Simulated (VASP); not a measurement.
GaN, 2 atoms in the cell. The structure is trigonal, space group R3m (No. 160). The conventional cell has a = 2.665 Å, b = 2.665 Å, c = 11.097 Å, α = 90.00°, β = 90.00°, γ = 120.00°. Ga (site symmetry 3m) has 3 N at 1.80 Å within 2.4 Å. N (site symmetry 3m) has 3 Ga at 1.80 Å within 2.4 Å.  This cell differs from its parent crystal: ratio of the length along [111] to the lengths across it x 1.7, volume and fractional coordinates fixed.

| Property | Result |
| --- | --- |
| Program | VASP 6.6.1 |
| Task | single point |
| Functional | r2SCAN |
| Potentials or basis | VASP PAW PBE potentials, release 64 (Ga_d, N) |
| Cutoff | 520 eV |
| k mesh | 12 × 12 × 12 |
| Occupations | gaussian, width 0.05 eV |
| Spin | no spin polarisation |
| Dipole correction | no |
| Further INCAR settings | ALGO = Normal; EDIFF = 1e-07; NBANDS = 16 |

Potentials or basis: VASP PAW PBE potentials, release 64 (Ga_d, N).

Command:

```sh
$ cat potpaw_PBE.64/Ga_d/POTCAR potpaw_PBE.64/N/POTCAR > POTCAR
$ cp INCAR.step1 INCAR
$ mpirun -np 1 vasp_std > vasp.out
$ cp INCAR.step2 INCAR
$ mpirun -np 1 vasp_std > vasp.out
```

Hardware: 1 thread of Intel(R) Xeon(R) Platinum 8488C (Sapphire Rapids) (shared host).

Question: Estimate the wall time of this run.

Answer: Run time: 5.6 min on 1 thread of Intel(R) Xeon(R) Platinum 8488C (Sapphire Rapids) (shared host), peak memory 0.22 GiB. Counts: k points 189.
